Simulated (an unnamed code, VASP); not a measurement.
MgBe2Te2O: VASP beside the unnamed code

```
CELL_PARAMETERS angstrom
4.36750 0.00000 0.00000
-2.18375 3.78236 0.00000
0.00000 0.00000 7.86332
ATOMIC_POSITIONS crystal
Mg 0.00000 0.00000 0.00000
Be 0.33333 0.66667 0.00000
Be 0.66667 0.33333 0.00000
Te 0.00000 0.00000 0.74114
Te 0.00000 0.00000 0.25886
O 0.00000 0.00000 0.50000
```

Alike in both runs: task relaxation of cell and atoms; functional PBE; k mesh 6 × 6 × 2; occupations gaussian, width 0.1 eV; no spin polarisation.

|  | VASP | unnamed code |
| --- | --- | --- |
| version | VASP 6.6.1 | unnamed code |
| potentials or method | VASP PAW PBE potentials, release 64 (Mg, Be, Te, O) | scalar-relativistic, plane waves, PAW |
| plane-wave cutoff (eV) | 600 | 420 |
| valence electrons in the cell | 24 | 52 |

VASP gave:

- gap on the k mesh at the Fermi level, each at its own relaxed structure (eV): none
- relaxed volume (Å³/atom): 24.29
- relaxed length of the cell vector where the two differ most in proportion (Å): 9.617

Task: Estimate the unnamed code's values.

Result: gap on the k mesh at the Fermi level, each at its own relaxed structure (eV): none; relaxed volume (Å³/atom): 24.28; relaxed length of the cell vector where the two differ most in proportion (Å): 9.619.

A gap of «none» marks a metal or a gap that the smearing closes. VASP's potentials hold 24 valence electrons a cell and the unnamed code's 52, so a difference there can come from the potentials and not from the codes.

The k mesh is coarse, so the values compare programs but aren't converged. Neither program's run includes spin-orbit coupling.

Run times:

- unnamed code: 45 s of wall time on 1 thread of an Intel Xeon at 2.7 GHz, started by `dft run input.yaml --threads 1 --pin off --max-ram 2560MiB --backend cpu --events-out ev --progress --plain --runs-dir out`.

Each time is that of a single run on a shared host, so it is rough. The unnamed code's time covers its whole relaxation, of 10 steps. The unnamed code was a development build.
